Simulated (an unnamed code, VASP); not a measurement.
# MgO: VASP beside the unnamed code

File POSCAR:

```
MgO
1.0
    3.2882171868      0.0000000001      0.0000000000
   -1.6441085934      2.8476796169      0.0000000000
    0.0000000000      0.0000000000      4.9336790829
Mg O
2 2
Direct
    0.3333333333      0.6666666667     -0.0132221781
    0.6666666667      0.3333333333      0.4867778219
    0.3333333333      0.6666666667      0.3882221781
    0.6666666667      0.3333333333      0.8882221781
```

File INCAR.step1:

```
SYSTEM = MgO
  PREC = Accurate
  ENCUT = 520
  EDIFF = 1E-5
  ISMEAR = 0
  SIGMA = 0.01
  LREAL = .FALSE.
  LASPH = .TRUE.
  NELM = 60
  ALGO = Normal
  ISIF = 2
  LWAVE = .TRUE.
  LCHARG = .FALSE.
  NBANDS = 16
  GGA = PE
```

The input INCAR.step2:

```
SYSTEM = MgO
  PREC = Accurate
  ENCUT = 520
  EDIFF = 1E-6
  ISMEAR = 0
  SIGMA = 0.01
  LREAL = .FALSE.
  LASPH = .TRUE.
  NELM = 60
  ALGO = Normal
  ISIF = 2
  LWAVE = .FALSE.
  LCHARG = .FALSE.
  GGA = PE
  LHFCALC = .TRUE.
  HFSCREEN = 0.2079
  PRECFOCK = Normal
  NBANDS = 16
  ISTART = 1
```

The input KPOINTS:

```
Automatic mesh
0
G
  6 6 4
  0 0 0
```

Input for the unnamed code:

```yaml
crystal:
  lattice:
    - [3.2882171868, 1.0e-10, 0.0]
    - [-1.6441085934, 2.8476796169, 0.0]
    - [0.0, 0.0, 4.9336790829]
  atoms:
    - { symbol: Mg, position: [0.3333333333, 0.6666666667, -0.0132221781] }
    - { symbol: Mg, position: [0.6666666667, 0.3333333333, 0.4867778219] }
    - { symbol: O, position: [0.3333333333, 0.6666666667, 0.3882221781] }
    - { symbol: O, position: [0.6666666667, 0.3333333333, 0.8882221781] }
kpoints:
  mp_grid: { grid: [6, 6, 4] }
  band_path:
    path:
      - [0.0, 0.0, 0.0]
      - [0.5, 0.0, 0.0]
      - [0.3333333333, 0.3333333333, 0.0]
      - [0.0, 0.0, 0.5]
      - [0.5, 0.0, 0.5]
      - [0.3333333333, 0.3333333333, 0.5]
    npoints: 1
hamiltonian:
  xc: hse06
scf:
  occupations: { method: fixed }
  n_extra_bands: 5
output:
  forces: true
  stress: true
  eigenvalues: true
```

Change from the starting cell: uniaxial_z strain -2.0%.

Alike in both runs: task single point; functional HSE06; k mesh 6 × 6 × 4; no spin polarisation.

```csv
,VASP,unnamed code
version,VASP 6.6.1,unnamed code
potentials or method,"VASP PAW PBE potentials, release 64 (Mg, O)","plane waves, PAW"
plane-wave cutoff (eV),520,420
occupations,"gaussian, width 0.01 eV",fixed
valence electrons in the cell,16,32
```

The unnamed code gave:

| Quantity | Value |
| --- | --- |
| gap on the k mesh at the Fermi level (eV) | 5.19 |
| pressure (GPa) | 2.2 |
| traceless stress, the component that is largest in VASP (GPa) | 0.16 |
| rms of the force components (eV/Å) | 0.004 |

**Question.** Estimate VASP's values.

**Answer.** gap on the k mesh at the Fermi level (eV): 5.16; pressure (GPa): 2.1; traceless stress, the component that is largest in VASP (GPa): 0.17; rms of the force components (eV/Å): 0.004.

Atom by atom the forces differ by 0.001 eV/Å (rms over components). VASP's potentials hold 16 valence electrons a cell and the unnamed code's 32, so a difference there can come from the potentials and not from the codes. The unnamed code's warnings: stress exchange threshold loose, stress scf threshold loose.

Run times:

|  | VASP | unnamed code |
| --- | --- | --- |
| wall time | not given | 69 s |
| run on | 1 core | 2 threads |
| processor | Intel Xeon 8259CL | Arm Neoverse N1 |
| launch command | `mpirun -np 1 vasp_std > vasp.out` | `dft run input.yaml --threads 2 --pin off --max-ram 2211MiB --backend cpu --events-out ev --progress --plain --runs-dir out` |

Each time is that of a single run on a host shared with other jobs, which can slow it. A run may also have computed things that aren't shown. The unnamed code was a development build.
